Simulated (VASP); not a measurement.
# Sr7Ti8O24 (a cell with a defect) in VASP: a series of runs, part 2 of 2

VASP 6.6.1. Earlier steps stand in the parts before.

## (4) Single point, PBE, collinear spin

Contents of INCAR:

```
ALGO = Normal ; EDIFF = 1E-6
ENCUT = 520 ; GGA = PE
GGA_COMPAT = F ; ISIF = 2
ISMEAR = -1 ; ISPIN = 2
LASPH = T ; LCHARG = F
LMAXMIX = 4 ; LORBIT = 11
LREAL = Auto ; LWAVE = F
MAGMOM = 0 0 0 0 0 0 0 -0.01 -0.02 -0.01 -0.02 0 0 0 0 0.11 0.12 0.01 0.18 0.08 0 0.08 0.16 0.01 0.15 0.12 0 0.01 0.01 0.01 0 0 0 0.01 0 0.01 0 0 0 ; NBANDS = 184
NELECT = 311.0 ; NELM = 200
NUPDOWN = 1.0 ; PREC = Accurate
SIGMA = 0.01
```

Contents of KPOINTS:

```
k-points
0
Gamma
  1 1 1
```

Contents of POSCAR:

```
Sr7Ti8O24
1.0
    7.8730892700      0.0000000000      0.0000000000
    0.0000000000      7.8730892700      0.0000000000
    0.0000000000      0.0000000000      7.8730892700
Sr Ti O
7 8 24
Direct
    0.0053563472      0.0053145593      0.0211904113
   -0.0192573709      0.0112659716      0.5028121572
   -0.0072620795      0.5008735281      0.0298749312
   -0.4484860871      0.5119309412      0.5249935392
    0.4596902024      0.0004470926      0.0019082725
    0.4920937471      0.0015032219      0.5313709595
    0.4852186821      0.5084523829     -0.0014348878
    0.2401770049      0.2688084597      0.2772097362
    0.2232718238      0.2738875333      0.7474349392
    0.2365776554      0.7490424404      0.2807134435
    0.2142391560      0.7463351168      0.7463433728
    0.7272512484      0.2598318055      0.2610298105
    0.7465427862      0.2607501236      0.7795554946
    0.7316664149      0.7687025756      0.2608331913
    0.7552515659      0.7693212654      0.7799402229
    0.2565577413     -0.0104572674      0.2489285886
    0.2297530154      0.2425794926     -0.0184758479
    0.0131151822      0.2402144743      0.2637701579
    0.2315247468     -0.0115089512      0.7325391345
    0.2945434658      0.2440729343      0.4986387002
    0.0019773687      0.2706111828      0.7071289057
    0.2638969188      0.4983149391      0.2289496458
    0.2231812621      0.7440066788     -0.0175811546
    0.0087042072      0.7471166398      0.2741418173
    0.2943111554      0.4984456375      0.7451743272
    0.3080221647      0.7396894409      0.4986710890
   -0.0015207499      0.7148514144      0.6955443806
    0.7621404755     -0.0011629488      0.2280842930
    0.7977936976      0.2427565514      0.0016450976
    0.5011558824      0.2400379235      0.2070469347
    0.8005062287     -0.0023337726      0.7529106805
    0.7244442181      0.2292756932      0.4887460142
    0.5189683312      0.2151535365      0.7717255313
    0.7445313776      0.4950398587      0.2371205172
    0.8098345873      0.7476172057      0.0003326521
    0.5081833652      0.7496138806      0.2003672187
    0.7355380844      0.4942201043      0.7699924124
    0.7217622975      0.7716796789      0.4893023396
    0.5246297684      0.7714864892      0.7779227175
```

Potentials or basis: VASP PAW PBE potentials, release 64 (Sr_sv, Ti_sv, O).

Command:

```bash
cat potpaw_PBE.64/Sr_sv/POTCAR potpaw_PBE.64/Ti_sv/POTCAR potpaw_PBE.64/O/POTCAR > POTCAR
mpirun -np 1 vasp_gam > vasp.out
```

OUTCAR:

```text
EDIFF = 1E-6
   ENCUT = 520
   GGA = PE
   ISIF = 2
   ISMEAR = -1
   ISPIN = 2
   LASPH = T
   LORBIT = 11
   LREAL = Auto
   NELECT = 311.0
   NELM = 200
   NUPDOWN = 1.0
   PREC = Accurate

 ion  position               nearest neighbor table
   1  0.005  0.005  0.021-  29 2.49  28 2.51  35 2.55  17 2.59  31 2.66  18 2.66  16 2.67  23 2.70
                            24 2.85  19 2.89  21 3.24  15 3.31  11 3.40  10 3.40  14 3.42   8 3.43
   2  0.981  0.011  0.503-  31 2.43  21 2.60  18 2.62  32 2.65  19 2.68  24 2.76  28 2.77  38 2.78
                            27 2.79  16 2.96  20 3.08  14 3.33  26 3.35  10 3.37  11 3.38  12 3.38
   3  0.993  0.501  0.030-  35 2.43  34 2.55  29 2.56  22 2.65  23 2.66  24 2.73  18 2.76  17 2.79
                            37 2.88  21 3.12  27 3.13  25 3.27   8 3.31  13 3.35  12 3.36  10 3.38
   4  0.552  0.512  0.525-  37 2.42  38 2.46  32 2.62  26 2.63  25 2.67  34 2.73  39 2.86  20 2.93
                            33 3.05  36 3.19  12 3.19  13 3.21  14 3.23  22 3.25  15 3.27  30 3.32
   5  0.460  0.000  0.002-  30 2.50  16 2.52  33 2.52  36 2.55  39 2.57  17 2.63  23 2.75  19 2.78
                            28 2.97  29 3.27  31 3.32  35 3.40  15 3.43  11 3.43  10 3.44  14 3.47
   6  0.492  0.002  0.531-  20 2.48  26 2.53  33 2.54  38 2.58  32 2.58  19 2.59  39 2.67  16 2.90
                            31 2.99  30 3.17  28 3.20  36 3.28  14 3.38  15 3.39  11 3.42  10 3.45
   7  0.485  0.508  0.999-  36 2.48  25 2.50  22 2.52  37 2.67  30 2.68  39 2.72  34 2.78  23 2.78
                            17 2.91  33 2.93  35 3.17  29 3.23  13 3.32   9 3.40  15 3.42  12 3.43
   8  0.240  0.269  0.277-  18 1.80  20 1.81  22 1.86  30 2.14  16 2.21  17 2.34   3 3.31   2 3.38
                             1 3.43   7 3.48   5 3.49   6 3.52   4 3.67
   9  0.223  0.274  0.747-  21 1.77  25 1.85  17 1.86  20 2.05  19 2.25  33 2.38   3 3.38   7 3.40
                             2 3.41   6 3.46   1 3.47   5 3.48   4 3.64
  10  0.237  0.749  0.281-  24 1.79  26 1.81  16 1.92  22 2.03  36 2.23  23 2.35   2 3.37   3 3.38
                             1 3.40   5 3.44   6 3.45   7 3.51   4 3.65
  11  0.214  0.746  0.746-  27 1.76  23 1.86  19 1.91  25 2.05  26 2.09   2 3.38   1 3.40   6 3.42
                             3 3.43   5 3.43   7 3.46   4 3.67
  12  0.727  0.260  0.261-  32 1.81  30 1.84  34 1.87  28 2.09  29 2.12  18 2.26   4 3.19   3 3.36
                             2 3.38   7 3.43   6 3.48   1 3.52   5 3.57
  13  0.747  0.261  0.780-  29 1.80  33 1.83  37 1.84  21 2.09  31 2.12  32 2.31   4 3.21   7 3.32
                             3 3.35   1 3.44   6 3.46   2 3.46   5 3.52
  14  0.732  0.769  0.261-  38 1.80  36 1.83  28 1.85  35 2.15  34 2.17  24 2.19   4 3.23   2 3.33
                             6 3.38   1 3.42   3 3.46   5 3.47   7 3.50
  15  0.755  0.769  0.780-  35 1.80  39 1.82  31 1.85  27 2.07  37 2.17  38 2.30   4 3.27   1 3.31
                             6 3.39   2 3.40   7 3.42   5 3.43   3 3.44
  16  0.257  0.990  0.249-  10 1.92   8 2.21   5 2.52   1 2.67   6 2.90   2 2.96
  17  0.230  0.243  0.982-   9 1.86   8 2.34   1 2.59   5 2.63   3 2.79   7 2.91
  18  0.013  0.240  0.264-   8 1.80  12 2.26   2 2.62   1 2.66   3 2.76
  19  0.232  0.988  0.733-  11 1.91   9 2.25   6 2.59   2 2.68   5 2.78   1 2.89
  20  0.295  0.244  0.499-   8 1.81   9 2.05   6 2.48   4 2.93   2 3.08
  21  0.002  0.271  0.707-   9 1.77  13 2.09   2 2.60   3 3.12   1 3.24
  22  0.264  0.498  0.229-   8 1.86  10 2.03   7 2.52   3 2.65   4 3.25
  23  0.223  0.744  0.982-  11 1.86  10 2.35   3 2.66   1 2.70   5 2.75   7 2.78
  24  0.009  0.747  0.274-  10 1.79  14 2.19   3 2.73   2 2.76   1 2.85
  25  0.294  0.498  0.745-   9 1.85  11 2.05   7 2.50   4 2.67   3 3.27
  26  0.308  0.740  0.499-  10 1.81  11 2.09   6 2.53   4 2.63   2 3.35
  27  0.998  0.715  0.696-  11 1.76  15 2.07   2 2.79   3 3.13   1 3.44
  28  0.762  0.999  0.228-  14 1.85  12 2.09   1 2.51   2 2.77   5 2.97   6 3.20
  29  0.798  0.243  0.002-  13 1.80  12 2.12   1 2.49   3 2.56   7 3.23   5 3.27
  30  0.501  0.240  0.207-  12 1.84   8 2.14   5 2.50   7 2.68   6 3.17   4 3.32
  31  0.801  0.998  0.753-  15 1.85  13 2.12   2 2.43   1 2.66   6 2.99   5 3.32
  32  0.724  0.229  0.489-  12 1.81  13 2.31   6 2.58   4 2.62   2 2.65
  33  0.519  0.215  0.772-  13 1.83   9 2.38   5 2.52   6 2.54   7 2.93   4 3.05
  34  0.745  0.495  0.237-  12 1.87  14 2.17   3 2.55   4 2.73   7 2.78
  35  0.810  0.748  0.000-  15 1.80  14 2.15   3 2.43   1 2.55   7 3.17   5 3.40
  36  0.508  0.750  0.200-  14 1.83  10 2.23   7 2.48   5 2.55   4 3.19   6 3.28
  37  0.736  0.494  0.770-  13 1.84  15 2.17   4 2.42   7 2.67   3 2.88
[... 233 lines left out ...]
 spin polarized calculation
  energy-cutoff  :      520.00
  volume of cell :      488.02
 maximum number of plane-waves:      6603
 NGX is ok and might be reduce to    60
   NGX = 29   NGY = 29   NGZ = 29

 number of electron     311.0000017 magnetization       0.9999998

 Free energy of the ion-electron system (eV)
  ---------------------------------------------------
  ext. energy  EPLUGINS =         0.00000000
  ---------------------------------------------------
  free energy    TOTEN  =      -305.48898994 eV

  energy without entropy =     -305.48833313  energy(sigma->0) =     -305.48866153

 E-fermi :   3.2443     XC(G=0): -10.8487

 val. band max:        3.1914880984   @ k =   0.0000   0.0000   0.0000
 cond. band min:       3.2968338564   @ k =   0.0000   0.0000   0.0000
 fundamental gap:      0.1053457579
 Fermi energy:         3.4321370080

 spin component 1

 k-point     1 :       0.0000    0.0000    0.0000
  band No.  band energies     occupation
      1     -52.9059      1.00000
      2     -52.8392      1.00000
      3     -52.8246      1.00000
      4     -52.7567      1.00000
      5     -52.6870      1.00000
      6     -52.6474      1.00000
[... 159 lines left out ...]
    166       7.2636      0.00000
    167       7.3111      0.00000
 Fermi energy:         3.2442926308

 spin component 2

 k-point     1 :       0.0000    0.0000    0.0000
  band No.  band energies     occupation
      1     -52.9215      1.00000
      2     -52.8544      1.00000
      3     -52.8448      1.00000
      4     -52.7691      1.00000
      5     -52.6998      1.00000
      6     -52.6538      1.00000
[... 159 lines left out ...]
    166       7.2710      0.00000
    167       7.3144      0.00000
 [bands above 167 left out]

------------------------ aborting loop because EDIFF is reached ----------------------------------------

  FORCE on cell =-STRESS in cart. coord.  units (eV):
  Direction    XX          YY          ZZ          XY          YZ          ZX
  --------------------------------------------------------------------------------------
  -------------------------------------------------------------------------------------
  Total       24.6767966     18.3934120     27.4030859     -1.2480495      0.6604596     -1.4148486
  in kB       81.0147017     60.3861518     89.9651953     -4.0973859      2.1683098     -4.6449924
  external PRESSURE =      77.1220162 kB  Pullay stress =       0.0000000 kB

 VOLUME and BASIS-vectors are now :
 -----------------------------------------------------------------------------
  energy-cutoff  :      520.00
  volume of cell :      488.02
      direct lattice vectors                 reciprocal lattice vectors
     7.873089270  0.000000000  0.000000000     0.127014945  0.000000000  0.000000000
     0.000000000  7.873089270  0.000000000     0.000000000  0.127014945  0.000000000
     0.000000000  0.000000000  7.873089270     0.000000000  0.000000000  0.127014945

 POSITION                                       TOTAL-FORCE (eV/Angst)
 -----------------------------------------------------------------------------------
      0.04217      0.04184      0.16683        -0.002464     -0.009155     -0.067864
      7.72147      0.08870      3.95868         0.049138     -0.031548      0.030884
      7.81591      3.94342      0.23521         0.074659      0.000535     -0.017112
      4.34212      4.03048      4.13332        -1.136658     -0.045680     -0.063513
      3.61918      0.00352      0.01502         0.121067      0.002674     -0.007543
      3.87430      0.01184      4.18353         0.047938      0.000925     -0.016197
[... 31 lines left out ...]
      5.68250      6.07550      3.85232         0.015580     -0.172363      0.143354
      4.13046      6.07398      6.12466        -0.099304     -0.061311     -0.020689
 -----------------------------------------------------------------------------------
    total drift:                               -0.046474      0.009703      0.039138

  FREE ENERGIE OF THE ION-ELECTRON SYSTEM (eV)
  ---------------------------------------------------
  free  energy   TOTEN  =      -305.4889899382 eV

  energy  without entropy=     -305.4883331309  energy(sigma->0) =     -305.48866153

 total charge

# of ion       s       p       d       tot
------------------------------------------
    1        2.005   5.816   0.243   8.064
    2        2.002   5.807   0.226   8.035
    3        2.003   5.810   0.229   8.042
    4        2.005   5.807   0.234   8.046
    5        2.005   5.815   0.237   8.057
    6        2.005   5.815   0.240   8.060
[... 31 lines left out ...]
   38        1.569   3.489   0.000   5.058
   39        1.568   3.472   0.000   5.040
--------------------------------------------------
tot         69.520 174.584  16.798 260.902

 magnetization (x)

# of ion       s       p       d       tot
------------------------------------------
    1       -0.000  -0.000  -0.002  -0.002
    2       -0.000  -0.000  -0.001  -0.002
    3       -0.000  -0.000  -0.001  -0.002
    4       -0.000  -0.000  -0.000  -0.001
    5       -0.000  -0.000  -0.001  -0.002
    6       -0.000  -0.000  -0.001  -0.001
[... 31 lines left out ...]
   38        0.000   0.008   0.000   0.008
   39        0.000   0.010   0.000   0.010
--------------------------------------------------
tot          0.009   0.952  -0.113   0.848
```

It took 4.6 min on 1 thread of Oxide Virtual Turin-like, shared host; peak memory 0.64 GiB.

Results:

```
Free energy                                           : -305.4890 eV
Largest force                                         : 1.139 eV/Å
Net moment                                            : 1.00 μB per cell
Site moments                                          : Sr -0.00; Ti -0.02, -0.01 (each value once); O +0.11, +0.05, +0.04, +0.06, +0.03, +0.02, +0.07, +0.01 (each value once) μB
Valence electrons inside the program's atomic spheres : Sr 8.06, 8.04, 8.05 (each value once); Ti 10.42, 10.43, 10.41, 10.45, 10.47 (each value once); O 5.01, 5.03, 5.04, 5.02, 5.06, 5.05, 5.08, 5.07 (each value once)
```

Forces on the atoms (eV/Å):
```
Sr  -0.002 -0.009 -0.068
Sr   0.049 -0.032  0.031
Sr   0.075  0.001 -0.017
Sr  -1.137 -0.046 -0.064
Sr   0.121  0.003 -0.008
Sr   0.048  0.001 -0.016
Sr   0.054 -0.019  0.021
Ti   0.043 -0.027 -0.080
Ti   0.138 -0.110  0.009
Ti   0.060 -0.005 -0.106
Ti   0.168  0.002 -0.012
Ti   0.159  0.029  0.010
Ti   0.087  0.017 -0.171
Ti   0.106 -0.105  0.025
Ti   0.034 -0.101 -0.181
O    0.038  0.064  0.014
O    0.068  0.010  0.087
O   -0.097 -0.014  0.012
O    0.057  0.081 -0.004
O    0.076  0.072  0.049
O   -0.020 -0.078  0.032
O    0.042  0.028  0.029
O    0.037  0.013  0.111
O   -0.070  0.029 -0.027
O    0.047  0.036 -0.038
O    0.069 -0.044  0.056
O    0.002  0.065  0.037
O    0.007  0.009  0.045
O   -0.018  0.065  0.025
O    0.019  0.024  0.053
O   -0.094 -0.001 -0.021
O    0.024  0.062  0.152
O   -0.067  0.056 -0.027
O    0.006  0.098  0.061
O   -0.045 -0.046  0.042
O   -0.012 -0.019  0.058
O    0.011  0.124 -0.242
O    0.016 -0.172  0.143
O   -0.099 -0.061 -0.021
```

Caveat: the k points lie up to 0.80 Å⁻¹ apart; the cell carries a net charge on a neutralising background, which shifts energy and pressure; the cell is charged against a uniform background, so pressure and absolute levels hang on convention; the total moment is fixed, so each spin has its own Fermi level and the state may be an excited one.
